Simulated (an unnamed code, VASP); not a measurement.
# TaS2 in VASP and in the unnamed code

The input INCAR:

```
  PREC = Accurate
  ENCUT = 400
  EDIFF = 1E-6
  ISMEAR = 0
  SIGMA = 0.04
  LREAL = False
  LASPH = True
  NELM = 120
  ALGO = Normal
  ISIF = 2
  LWAVE = False
  LCHARG = True
  LDIPOL = True
  IDIPOL = 3
  DIPOL = 0.5 0.5 0.365
  LELF = True
  LVHAR = True
  LVACPOTAV = True
  NBANDS = 18
  GGA_COMPAT = False
  NELMDL = -8
```

KPOINTS

```
regular mesh
0
Gamma
  12 12 1
```

File POSCAR:

```
TaS2
1.0
    3.2464961259      0.0000000000      0.0000000000
   -1.6232480629      2.8115481183      0.0000000000
    0.0000000000      0.0000000000     25.7000000000
S Ta
2 1
Direct
    0.6666666667      0.3333333333      0.3038833508
    0.6666666667      0.3333333333      0.4251234286
    0.3333333333      0.6666666667      0.3645002234
```

Input for the unnamed code:

```yaml
crystal:
  lattice:
    - [3.2464961259, 0.0, 0.0]
    - [-1.6232480629, 2.8115481183, 0.0]
    - [0.0, 0.0, 25.7]
  atoms:
    - { symbol: S, position: [0.6666666667, 0.3333333333, 0.3038833508] }
    - { symbol: Ta, position: [0.3333333333, 0.6666666667, 0.3645002234] }
    - { symbol: S, position: [0.6666666667, 0.3333333333, 0.4251234286] }
basis:
  ecutwfc: 420
kpoints:
  mp_grid: { grid: [12, 12, 1] }
hamiltonian:
  xc: lda
  pseudopotentials: { kind: paw, paw: { folder: soft_1 } }
scf:
  occupations: { method: gaussian, width: 0.04 }
  n_extra_bands: 7
  max_iter: 160
output:
  forces: true
  eigenvalues: true
  write_density: true
  write_potential: true
  elf: true
  volumetric_format: npy
efield:
  axis: 3
  dipole_correction: true
```

Alike in both runs: task single point; functional LDA; k mesh 12 × 12 × 1; occupations gaussian, width 0.04 eV; no spin polarisation.

|  | VASP | unnamed code |
| --- | --- | --- |
| version | VASP 6.6.1 | unnamed code |
| potentials or method | VASP PAW LDA potentials, release 64 (S, Ta_pv), cutoff 400 eV | scalar-relativistic, plane waves, PAW |
| valence electrons in the cell | 23 | 25 |

|  | VASP | unnamed code | unnamed code less VASP |
| --- | --- | --- | --- |
| gap on the k mesh at the Fermi level (eV) | none | none | - |
| rms of the force components (eV/Å) | 0.026 | 0.006 | -0.0203 |

The unnamed code warns that its potentials were made for another functional, while VASP's fit it. LDA's correlation is that of Perdew and Zunger in VASP and of Perdew and Wang (1992) in the unnamed code. A gap of «none» marks a metal or a gap that the smearing closes. VASP's potentials hold 23 valence electrons a cell and the unnamed code's 25, so a difference there can come from the potentials and not from the codes. The unnamed code's warnings: xc potential rough in thin density.

Neither program's run includes spin-orbit coupling.

Run times:

|  | VASP | unnamed code |
| --- | --- | --- |
| wall time | not given | 4.5 s |
| run on | 1 core | 2 threads |
| processor | AMD EPYC 7R13 (Zen 3) | Intel Xeon Platinum 8488C (Sapphire Rapids) |
| launch command | `mpirun -np 1 vasp_std > vasp.out` | `dft run input.yaml --threads 2 --pin off --max-ram 5120MiB --backend cpu --events-out ev --progress --plain --runs-dir out` |

Each run was timed once on a host shared with other jobs, which can slow it. A run may also have computed things that aren't shown. The unnamed code was a development build. These times show the scale of the cost.
